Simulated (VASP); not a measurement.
# RbRu2 (P-3m1) in VASP: relaxation of cell and atoms with PBE

Aim: the relaxation of cell and atoms of RbRu2 with PBE.

Program: VASP 6.6.1. These are calculated values, not measurements. Logs are shortened: lines on timing, memory, paths and dates and some standing lists are left out, and cuts for length are marked.

**1. The cell of the first run**

It takes space group P-3m1 (No. 164, trigonal). Conventional cell: a = 3.800 Å, b = 3.800 Å, c = 6.553 Å, α = 90.00°, β = 90.00°, γ = 120.00°. Within 4.7 Å of Rb (site symmetry -3m) lie 12 Ru at 3.60 to 4.30 Å and 6 Rb at 3.80 Å. Ru (site symmetry 3m) has 3 Ru at 2.35 Å within 3.1 Å.

The cell was generated, and may not be a known phase.

**2. Relaxation of cell and atoms, PBE**

The input, INCAR:

```
PREC     = Accurate       # precision mode
ENCUT    = 600            # plane-wave cutoff, eV
EDIFF    = 1E-7           # SCF threshold, eV
ISMEAR   = 0              # smearing method
SIGMA    = 0.1            # smearing width, eV
LREAL    = F              # projectors in reciprocal space
LASPH    = T              # aspherical terms in the spheres
NELM     = 60             # most SCF steps
ALGO     = Fast           # electronic algorithm
ISIF     = 3              # what is computed and relaxed
LWAVE    = F              # write WAVECAR
LCHARG   = F              # write CHGCAR
GGA      = PE             # functional
IBRION   = 2              # ionic algorithm
NSW      = 100            # ionic steps
EDIFFG   = -0.01          # ionic threshold
```

The input, KPOINTS:

```
Automatic mesh
0
Gamma
  12 12 8
```

The input, POSCAR:

```
RbRu2
1.0
    3.8000417827      0.0000000000      0.0000000000
   -1.9000208914      3.2909327193      0.0000000000
    0.0000000000      0.0000000000      6.5525720220
Rb Ru
1 2
Direct
    0.0000000000      0.0000000000      0.0000000000
    0.3333333333      0.6666666667      0.4350039306
    0.6666666667      0.3333333333      0.5649960694
```

Potentials or basis: VASP PAW PBE potentials, release 64 (Rb_sv, Ru_pv).

Started as:

```sh
> cat potpaw_PBE.64/Rb_sv/POTCAR potpaw_PBE.64/Ru_pv/POTCAR > POTCAR
> mpirun -np 1 vasp_std > vasp.out
```

OUTCAR:

```text
PREC = Accurate
   ENCUT = 600
   EDIFF = 1E-7
   ISMEAR = 0
   LREAL = F
   LASPH = T
   NELM = 60
   ISIF = 3
   GGA = PE
   IBRION = 2
   NSW = 100
   EDIFFG = -0.01

 ion  position               nearest neighbor table
   1  0.000  0.000  0.000-   2 3.60   3 3.60   3 3.60   2 3.60   3 3.60   2 3.60   3 4.30   2 4.30
                             3 4.30   2 4.30   3 4.30   2 4.30
   2  0.333  0.667  0.435-   3 2.35   3 2.35   3 2.35   1 3.60   1 3.60   1 3.60   1 4.30   1 4.30
                             1 4.30
   3  0.667  0.333  0.565-   2 2.35   2 2.35   2 2.35   1 3.60   1 3.60   1 3.60   1 4.30   1 4.30
                             1 4.30

  LATTYP: Found a hexagonal cell.
 ALAT       =     3.8000417827
 C/A-ratio  =     1.7243420985

  Lattice vectors:

 A1 = (   3.8000417827,   0.0000000000,   0.0000000000)
 A2 = (  -1.9000208914,   3.2909327193,   0.0000000000)
 A3 = (   0.0000000000,   0.0000000000,   6.5525720220)

Analysis of symmetry for initial positions (statically):
=====================================================================
 Subroutine PRICEL returns:
 Original cell was already a primitive cell.

 Routine SETGRP: Setting up the symmetry group for a
 hexagonal supercell.

 Subroutine GETGRP returns: Found 12 space group operations
 (whereof 12 operations were pure point group operations)
 out of a pool of 24 trial point group operations.

The static configuration has the point symmetry D_3d.

Analysis of symmetry for dynamics (positions and initial velocities):
=====================================================================
 Subroutine PRICEL returns:
 Original cell was already a primitive cell.

 Routine SETGRP: Setting up the symmetry group for a
 hexagonal supercell.

 Subroutine GETGRP returns: Found 12 space group operations
 (whereof 12 operations were pure point group operations)
 out of a pool of 24 trial point group operations.

The dynamic configuration has the point symmetry D_3d.

 Subroutine INISYM returns: Found 12 space group operations
 (whereof 12 operations are pure point group operations),
 and found     1 'primitive' translations

----------------------------------------------------------------------------------------

                                     Primitive cell

  volume of cell :      81.9444
[... 106 lines left out ...]
   ISMEAR =     0;   SIGMA  =   0.10  broadening in eV -4-tet -1-fermi 0-gaus
   EFERMI_NEDOS =   21; number of points for ismear=-14 and -15
   IALGO  =     68    algorithm
   IMIX   =      4    mixing-type and parameters
     AMIX     =   0.40;   BMIX     =  1.00
     AMIX_MAG =   1.60;   BMIX_MAG =  1.00
  volume/ion in A,a.u.               =      27.31       184.33
  Fermi-wavevector in a.u.,A,eV,Ry     =   1.255940  2.373383 21.461642  1.577386
  Thomas-Fermi vector in A             =   2.389673
   LORBIT       =      0    0 simple, 1 ext, 2 COOP (PROOUT), +10 PAW based schemes
   GGA     = PE    functional components
   LHFCALC =     F    Hartree Fock is set to
   AEXX    =    0.0000 exact exchange contribution
   IVDW    =     0    specifies the selected vdW correction
   LEPSILON=     F    determine dielectric tensor
   LRPA    =     F    only Hartree local field effects (RPA)
 conjugate gradient relaxation of ions
 non-spin polarized calculation
 RMM-DIIS sequential band-by-band and
 Gauss-broadening in eV      SIGMA  =   0.10
  energy-cutoff  :      600.00
  volume of cell :       81.94
 maximum number of plane-waves:      2762
   NGX = 15   NGY = 15   NGZ = 27

--------------------------------------- Ionic step        1  -------------------------------------------

 number of electron      37.0000009 magnetization

 Free energy of the ion-electron system (eV)
  ---------------------------------------------------
  ext. energy  EPLUGINS =         0.00000000
  ---------------------------------------------------
  free energy    TOTEN  =       -16.10723394 eV

  energy without entropy =      -16.07105434  energy(sigma->0) =      -16.08914414

------------------------ aborting loop because EDIFF is reached ----------------------------------------

  FORCE on cell =-STRESS in cart. coord.  units (eV):
  Direction    XX          YY          ZZ          XY          YZ          ZX
  --------------------------------------------------------------------------------------
  -------------------------------------------------------------------------------------
  Total        0.1159644      0.1159644     -0.1211687     -0.0000000      0.0000000      0.0000000
  in kB        2.2673380      2.2673380     -2.3690914     -0.0000000      0.0000000      0.0000000
  external PRESSURE =       0.7218615 kB  Pullay stress =       0.0000000 kB
[... 92 lines left out ...]
  FREE ENERGIE OF THE ION-ELECTRON SYSTEM (eV)
  ---------------------------------------------------
  free  energy   TOTEN  =       -16.1079802219 eV

  energy  without entropy=      -16.0713589765  energy(sigma->0) =      -16.08966960

[... ionic steps 4 to 36 ...]

--------------------------------------- Ionic step       37  -------------------------------------------

 number of electron      37.0000006 magnetization

------------------------ aborting loop because EDIFF is reached ----------------------------------------
[... 69 lines left out ...]
--------------------------------------- Ionic step       39  -------------------------------------------

 number of electron      37.0000006 magnetization

 Free energy of the ion-electron system (eV)
  ---------------------------------------------------
  ext. energy  EPLUGINS =         0.00000000
  ---------------------------------------------------
  free energy    TOTEN  =       -16.33638375 eV

  energy without entropy =      -16.31121812  energy(sigma->0) =      -16.32380093

 E-fermi :   3.9605     XC(G=0):  -9.4853

 val. band max:        3.9601891531   @ k =  -0.0833   0.3333   0.3750
 cond. band min:       3.9662207403   @ k =  -0.0833   0.3333   0.1250
 fundamental gap:      0.0060315872
 Fermi energy:         3.9605164787

 k-point     1 :       0.0000    0.0000    0.0000
  band No.  band energies     occupation
      1     -39.2800      2.00000
      2     -39.2800      2.00000
      3     -38.5030      2.00000
      4     -38.2773      2.00000
      5     -38.1187      2.00000
      6     -38.1187      2.00000
[... 589 lines left out ...]
     21       4.8798      0.00000
     22       5.7652      0.00000

 [... further k-points ...]
[... 5 lines left out ...]
  --------------------------------------------------------------------------------------
  -------------------------------------------------------------------------------------
  Total       -0.0104799     -0.0104799      0.0179953      0.0000000      0.0000000      0.0000000
  in kB       -0.2032989     -0.2032989      0.3490912      0.0000000      0.0000000      0.0000000
  external PRESSURE =      -0.0191689 kB  Pullay stress =       0.0000000 kB
[... 18 lines left out ...]
  FREE ENERGIE OF THE ION-ELECTRON SYSTEM (eV)
  ---------------------------------------------------
  free  energy   TOTEN  =       -16.3363837453 eV

  energy  without entropy=      -16.3112181212  energy(sigma->0) =      -16.32380093

 reached required accuracy - stopping structural energy minimisation
```

OSZICAR:

```text
N       E                     dE             d eps       ncg     rms          rms(c)
DAV:   1     0.385054646960E+03    0.38505E+03   -0.23062E+04  5844   0.180E+03
DAV:   2    -0.301302600618E+01   -0.38807E+03   -0.38209E+03  6906   0.467E+02
[... 487 lines left out ...]
RMM:   3    -0.163363897161E+02   -0.79465E-05   -0.36597E-04  6026   0.999E-02    0.222E-02
RMM:   4    -0.163363828566E+02    0.68594E-05   -0.53537E-05  6051   0.402E-02    0.622E-03
RMM:   5    -0.163363838197E+02   -0.96305E-06   -0.16391E-05  6969   0.196E-02    0.432E-03
RMM:   6    -0.163363839172E+02   -0.97507E-07   -0.31681E-06  6906   0.900E-03    0.206E-03
RMM:   7    -0.163363835775E+02    0.33970E-06   -0.10068E-06  5457   0.504E-03    0.887E-04
RMM:   8    -0.163363837515E+02   -0.17402E-06   -0.36828E-07  4334   0.301E-03    0.572E-04
RMM:   9    -0.163363837453E+02    0.62282E-08   -0.11688E-07  3419   0.172E-03
  39 F= -.16336384E+02 E0= -.16323801E+02  d E =-.117172E-04
```

CONTCAR:

```text
RbRu2
   1.00000000000000
     3.9888202177105092   -0.0000000000027472    0.0000000000000001
    -1.9944101089101178    3.4544196397128650   -0.0000000000000000
     0.0000000000000000    0.0000000000000002    5.9939280501769749
  Rb              Ru
     1     2
Direct
     0.0000000000000000    0.0000000000000000    0.0000000000000000
     0.3333333332999970    0.6666666667000030    0.4643215048406383
     0.6666666667000030    0.3333333332999970    0.5356784951593617

  0.00000000E+00  0.00000000E+00  0.00000000E+00
  0.00000000E+00  0.00000000E+00  0.00000000E+00
  0.00000000E+00  0.00000000E+00  0.00000000E+00
```

It took 62 min on 1 thread of Intel Xeon 6975P-C (Granite Rapids), shared host; peak memory 0.45 GiB.

Results:

| Property | Result |
| --- | --- |
| Free energy | -16.3364 eV |
| Relaxed volume | 27.53 Å³/atom |
| Relaxed cell | a = 3.989 Å, b = 3.989 Å, c = 5.994 Å, α = 90.00°, β = 90.00°, γ = 120.00° |
| Space group after relaxing (to 0.1 Å) | P-3m1 (No. 164) |
| Energy gained by relaxing | 76.4 meV/atom |
| Ionic steps | 39 |
| Pressure after relaxing | 0.0 GPa |
| Band gap on the k mesh | zero (an odd number of electrons rules out a gap without spin polarisation) |

Step by step:
| step | energy change (eV) | largest force (eV/Å) | pressure (GPa) | volume (Å³) |
| --- | --- | --- | --- | --- |
| 1 | 0.0000 | 0.0223 | 0.07 | 81.94 |
| 2 | -0.0006 | 0.0510 | -0.10 | 82.09 |
| 3 | -0.0007 | 0.0665 | -0.17 | 82.17 |
| 4 | -0.0008 | 0.0986 | -0.37 | 82.33 |
| 5 | -0.0010 | 0.0928 | -0.36 | 82.31 |
| 6 | -0.0014 | 0.0774 | -0.34 | 82.27 |
| 7 | -0.0023 | 0.0559 | -0.31 | 82.19 |
| 8 | -0.0040 | 0.0522 | -0.24 | 82.01 |
| 9 | -0.0111 | 0.1869 | -0.17 | 81.63 |
| 10 | -0.0660 | 1.0581 | -0.25 | 80.74 |
| 11 | -0.1040 | 0.6216 | -0.91 | 78.47 |
| 12 | -0.1295 | 0.9608 | -0.71 | 79.56 |
| 13 | -0.1306 | 0.8986 | -0.76 | 79.35 |
| 14 | -0.1308 | 0.8918 | -0.76 | 79.34 |
| 15 | -0.1312 | 0.8736 | -0.79 | 79.30 |
| 16 | -0.1313 | 0.8372 | -0.81 | 79.22 |
| 17 | -0.1313 | 0.8524 | -0.80 | 79.25 |
| 18 | -0.1318 | 0.8492 | -0.79 | 79.25 |
| 19 | -0.1330 | 0.8429 | -0.75 | 79.23 |
| 20 | -0.1355 | 0.8294 | -0.68 | 79.20 |
| 21 | -0.1403 | 0.8024 | -0.54 | 79.13 |
| 22 | -0.1492 | 0.7490 | -0.27 | 78.99 |
| 23 | -0.1644 | 0.6384 | 0.34 | 78.70 |
| 24 | -0.1831 | 0.3883 | 1.57 | 78.14 |
| 25 | -0.1662 | 0.2644 | 4.34 | 77.01 |
| 26 | -0.1863 | 0.2237 | 2.29 | 77.83 |
| 27 | -0.1972 | 0.1551 | 1.95 | 78.43 |
| 28 | -0.2180 | 0.0586 | 0.99 | 80.24 |
| 29 | -0.2103 | 0.3360 | -0.68 | 83.93 |
| 30 | -0.2219 | 0.2148 | 0.27 | 81.75 |
| 31 | -0.2220 | 0.1991 | 0.37 | 81.56 |
| 32 | -0.2247 | 0.1422 | 0.18 | 81.85 |
| 33 | -0.2278 | 0.0464 | -0.41 | 82.73 |
| 34 | -0.2290 | 0.0459 | 0.00 | 82.51 |
| 35 | -0.2290 | 0.0456 | 0.00 | 82.52 |
| 36 | -0.2291 | 0.0237 | 0.02 | 82.52 |
| 37 | -0.2291 | 0.0047 | 0.04 | 82.52 |
| 38 | -0.2291 | 0.0005 | 0.05 | 82.52 |
| 39 | -0.2291 | 0.0005 | 0.00 | 82.59 |

Final structure:
```
Rb Ru
1.0
     3.98882    0.00000    0.00000
    -1.99441    3.45442    0.00000
     0.00000    0.00000    5.99393
Rb Ru
1 2
Cartesian
  0.0000 0.0000 0.0000
  0.0000 2.3029 2.7831
  1.9944 1.1515 3.2108
```
